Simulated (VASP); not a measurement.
Input of a VASP 6.6.1 run:

File INCAR:

```
PREC = Accurate
ENCUT = 520
EDIFF = 1E-6
ISMEAR = 0
SIGMA = 0.05
LREAL = False
LASPH = True
NELM = 120
ALGO = Normal
ISIF = 2
LWAVE = False
LCHARG = False
LDIPOL = True
IDIPOL = 3
DIPOL = 0.5 0.5 0.648
GGA = PE
IVDW = 12
NBANDS = 12
GGA_COMPAT = False
NELMDL = -8
```

KPOINTS

```
Automatic mesh
0
Gamma
  2 3 1
```

The input POSCAR:

```
N
1.0
    7.5878855819      0.0000000000      0.0000000000
    0.0000000000      6.2354893696      0.0000000000
    0.0000000000      0.0000000000     23.1504677833
N
2
Direct
    0.5910277055      0.6625705314      0.6691513012
    0.5360473886      0.6067058319      0.6277594585
```

Potentials or basis: VASP PAW PBE potentials, release 64 (N).

Command:

```console
$ cat potpaw_PBE.64/N/POTCAR > POTCAR
$ mpirun -np 1 vasp_std > vasp.out
```

(1) Estimate the largest force.

(2) Estimate the gap between the frontier levels.

(3) Estimate the dispersion energy per atom.

Answers

(1) 1.823 eV/Å.

(2) 8.20 eV.

(3) -0.007 eV.

Caveat: the standard files for N, O and F lose accuracy on very short bonds.

Cost: the PBE+D3(BJ) single point behind this (2 atoms in its input) took 1.7 min (wall time) on one MPI rank of Intel Xeon Platinum 8259CL (Skylake/Cascade Lake). The host was shared with other jobs.
